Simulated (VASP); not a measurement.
# CuO (Cccm) in VASP: further runs, part 2 of 2

VASP 6.6.1.

**4. Relaxation of cell and atoms, PBEsol, target pressure 30 GPa, at which the enthalpy is minimised**

This run uses another cell than the first one, of 11.05 Å³/atom.

INCAR

```
SYSTEM = CuO
PREC     = Accurate       ! precision mode
ENCUT    = 600            ! plane-wave cutoff, eV
EDIFF    = 1E-6           ! SCF threshold, eV
ISMEAR   = -1             ! smearing method
SIGMA    = 0.05           ! smearing width, eV
LREAL    = .FALSE.        ! projectors in reciprocal space
LASPH    = .TRUE.         ! aspherical terms in the spheres
NELM     = 100            ! most SCF steps
ALGO     = Normal         ! electronic algorithm
ISIF     = 3              ! what is computed and relaxed
LWAVE    = .FALSE.        ! write WAVECAR
LCHARG   = .FALSE.        ! write CHGCAR
GGA      = PS             ! functional
IBRION   = 2              ! ionic algorithm
NSW      = 80             ! ionic steps
EDIFFG   = -0.02          ! ionic threshold
PSTRESS  = 300.0
```

KPOINTS

```
Automatic mesh
0
G
  9 9 5
  0 0 0
```

POSCAR

```
CuO
1.0
    1.9909680000     -2.1535500000      0.0000000000
    1.9909680000      2.1535500000      0.0000000000
    0.0000000000      0.0000000000      5.1559280000
Cu O
2 2
Direct
    0.5000000000      0.0000000000      0.0000000000
    0.0000000000      0.5000000000      0.5000000000
    0.5000000000      0.5000000000      0.2500000000
    0.5000000000      0.5000000000      0.7500000000
```

Potentials or basis: VASP PAW PBE potentials, release 64 (Cu, O).

Command:

```
> cat potpaw_PBE.64/Cu/POTCAR potpaw_PBE.64/O/POTCAR > POTCAR
> mpirun -np 1 vasp_std > vasp.out
```

OUTCAR:

```text
SYSTEM = CuO
   PREC = Accurate
   ENCUT = 600
   EDIFF = 1E-6
   ISMEAR = -1
   LREAL = .FALSE.
   LASPH = .TRUE.
   NELM = 100
   ISIF = 3
   GGA = PS
   IBRION = 2
   NSW = 80
   EDIFFG = -0.02
   PSTRESS = 300.0

 ion  position               nearest neighbor table
   1  0.500  0.000  0.000-   3 1.95   4 1.95   3 1.95   4 1.95
   2  0.000  0.500  0.500-   3 1.95   4 1.95   3 1.95   4 1.95
   3  0.500  0.500  0.250-   1 1.95   2 1.95   1 1.95   2 1.95
   4  0.500  0.500  0.750-   1 1.95   2 1.95   1 1.95   2 1.95

  LATTYP: Found a base centered orthorhombic cell.
 ALAT       =     3.9819360000
 B/A-ratio  =     1.0816597755
 C/A-ratio  =     1.2948294498

  Lattice vectors:

 A1 = (   1.9909680000,  -2.1535500000,   0.0000000000)
 A2 = (   1.9909680000,   2.1535500000,   0.0000000000)
 A3 = (   0.0000000000,   0.0000000000,   5.1559280000)

Analysis of symmetry for initial positions (statically):
[... 235 lines left out ...]
      6       4.0368      2.00000
[... 642 lines left out ...]
  energy  without entropy=      -21.1057159013  energy(sigma->0) =      -21.11498099

  enthalpy is  TOTEN    =       -14.0162066832 eV   P V=        7.1080393901

[... ionic steps 4 to 36 ...]

--------------------------------------- Ionic step       37  -------------------------------------------

 number of electron      34.0000005 magnetization

------------------------ aborting loop because EDIFF is reached ----------------------------------------
[... 75 lines left out ...]
--------------------------------------- Ionic step       39  -------------------------------------------

 number of electron      34.0000007 magnetization

 Free energy of the ion-electron system (eV)
  ---------------------------------------------------
  ext. energy  EPLUGINS =         0.00000000
  ---------------------------------------------------
  free energy    TOTEN  =       -20.78160581 eV

  energy without entropy =      -20.76246195  energy(sigma->0) =      -20.77203388

 E-fermi :   7.7507     XC(G=0): -13.2175

 val. band max:        7.7171961859   @ k =  -0.4444   0.3333   0.4000
 cond. band min:       7.7663288122   @ k =  -0.2222   0.2222   0.2000
 fundamental gap:      0.0491326263
 Fermi energy:         7.7506896733

 k-point     1 :       0.0000    0.0000    0.0000
  band No.  band energies     occupation
      1     -13.3568      2.00000
      2     -11.8204      2.00000
      3      -2.0506      2.00000
      4       1.4170      2.00000
      5       2.8120      2.00000
      6       3.7661      2.00000
[... 602 lines left out ...]
  energy  without entropy=      -20.7624619468  energy(sigma->0) =      -20.77203388

  enthalpy is  TOTEN    =       -14.3532234444 eV   P V=        6.4283823684

 reached required accuracy - stopping structural energy minimisation
```

CONTCAR:

```text
CuO
   1.00000000000000
     1.4138903344589631   -2.3605805250806329    0.0000000000000000
     1.4138903344589631    2.3605805250806329    0.0000000000000000
     0.0000000000000000    0.0000000000000000    5.1431179910143294
  Cu              O
     2     2
Direct
     0.5000000000000000    0.0000000000000000    0.0000000000000000
     0.0000000000000000    0.5000000000000000    0.5000000000000000
     0.5000000000000000    0.5000000000000000    0.2500000000000000
     0.5000000000000000    0.5000000000000000    0.7500000000000000

  0.00000000E+00  0.00000000E+00  0.00000000E+00
  0.00000000E+00  0.00000000E+00  0.00000000E+00
  0.00000000E+00  0.00000000E+00  0.00000000E+00
  0.00000000E+00  0.00000000E+00  0.00000000E+00
```

It took 14 min on 1 thread of Intel Xeon Platinum 8559C (Emerald Rapids), shared host; peak memory 0.23 GiB.

What came out:

```
Free energy                                                : -20.7816 eV
Relaxed volume                                             : 8.58 Å³/atom
Relaxed cell                                               : a = 2.752 Å, b = 2.752 Å, c = 5.143 Å, α = 90.00°, β = 90.00°, γ = 118.16°
Space group after relaxing (to 0.1 Å)                      : Cccm (No. 66)
Energy change on relaxing (the run minimises the enthalpy) : +169.8 meV/atom
Ionic steps                                                : 39
Pressure after relaxing                                    : 30.1 GPa
Band gap on the k mesh                                     : zero (bands 17 and 18 overlap by 0.49 eV)
```

Step by step:
```
step  energy change (eV)  largest force (eV/Å)  pressure (GPa)  volume (Å³)
   1              0.0000                0.0000           -5.44        44.21
   2              3.7052                0.0000          132.19        30.34
   3              0.3367                0.0000           27.02        37.96
   4              0.3849                0.0000           29.27        37.69
   5              0.4080                0.0000           30.28        37.57
   6              0.4131                0.0000           30.28        37.27
   7              0.5807                0.0000           31.53        36.23
   8              0.4903                0.0000           30.99        36.64
   9              0.4940                0.0000           30.85        36.62
  10              0.4344                0.0000           28.11        36.93
  11              0.4397                0.0000           28.28        36.90
  12              0.4371                0.0000           28.26        36.91
  13              0.4331                0.0000           28.18        36.91
  14              0.4252                0.0000           27.75        36.93
  15              0.4101                0.0000           27.04        36.94
  16              0.3841                0.0000           25.57        36.91
  17              0.3586                0.0000           22.63        36.66
  18              0.5673                0.0000           18.01        35.36
  19              0.3654                0.0000           21.45        36.46
  20              0.3913                0.0000           20.13        36.20
  21              0.3814                0.0000           20.55        36.28
  22              0.3845                0.0000           20.29        36.26
  23              0.3945                0.0000           20.52        36.17
  24              0.4189                0.0000           20.12        36.00
  25              0.4882                0.0000           19.88        35.62
  26              0.4405                0.0000           19.98        35.87
  27              0.4569                0.0000           20.96        35.75
  28              0.5098                0.0000           23.77        35.37
  29              0.6342                0.0000           29.99        34.63
  30              0.6388                0.0000           30.06        34.60
  31              0.6481                0.0000           30.66        34.55
  32              0.6500                0.0000           30.51        34.54
  33              0.6564                0.0000           30.75        34.49
  34              0.6713                0.0000           30.85        34.38
  35              0.7096                0.0000           30.72        34.18
  36              0.6923                0.0000           30.58        34.26
  37              0.6935                0.0000           30.80        34.26
  38              0.6727                0.0000           29.69        34.37
  39              0.6794                0.0000           30.07        34.33
```

Final structure:
```xyz
4
Lattice="1.4139 -2.3606 0.0000 1.4139 2.3606 0.0000 0.0000 0.0000 5.1431" Properties=species:S:1:pos:R:3 pbc="T T T"
Cu    0.7069   -1.1803    0.0000
Cu    0.7069    1.1803    2.5716
O     1.4139    0.0000    1.2858
O     1.4139    0.0000    3.8573
```

Caveat: the cell is relaxed towards a set pressure, so the run minimises the enthalpy, not the energy; the volume moved by over 15 % at a fixed basis, so the end points are rough; semilocal functionals underestimate gaps, and a narrow one can read as zero; the PAW data sets were made with another functional, which shifts forces and pressure a little; semilocal functionals often make such compounds metallic where correlation or magnetic order opens a gap, which also shifts bond lengths. With open d or f shells a metallic result of PBEsol can be an artefact of self-interaction; +U or a hybrid may open a gap.

**5. The runs side by side**

```tsv
task	level	potentials or basis	cell	cutoff (eV)	gap on the mesh (eV)	pressure (GPa)
single point	PBE	VASP PAW PBE potentials, release 64 (Cu_sv_GW, O_h)	a = 2.781, b = 2.781, c = 5.175 Å, angles 90.0, 90.0, 116.9°, 4 atoms	1340	none	29.7
relaxation of cell and atoms	PBEsol	VASP PAW PBE potentials, release 64 (Cu, O)	relaxed to 20 GPa from a = 2.933, b = 2.933, c = 5.156 Å, angles 90.0, 90.0, 94.5°, 4 atoms	600	none	20.0
relaxation of cell and atoms	PBEsol	VASP PAW PBE potentials, release 64 (Cu, O)	relaxed to 30 GPa from a = 2.933, b = 2.933, c = 5.156 Å, angles 90.0, 90.0, 94.5°, 4 atoms	600	none	30.1
```

Alike in all rows: no spin polarisation; k mesh 9 × 9 × 5; smearing fermi-dirac 0.05 eV.

Caveats: semilocal functionals underestimate gaps, and a narrow one can read as zero; semilocal functionals often make such compounds metallic where correlation or magnetic order opens a gap, which also shifts bond lengths; the cell is relaxed towards a set pressure, so the run minimises the enthalpy, not the energy (at least some runs); the volume moved by over 15 % at a fixed basis, so the end points are rough (at least some runs); the PAW data sets were made with another functional, which shifts forces and pressure a little (at least some runs); the cell stands under pressure (at least some runs).

Total energies depend on the potentials used, so only differences within one code and one set of settings carry meaning.

The gap in the log of VASP goes by the Fermi energy; the results here count the filled bands.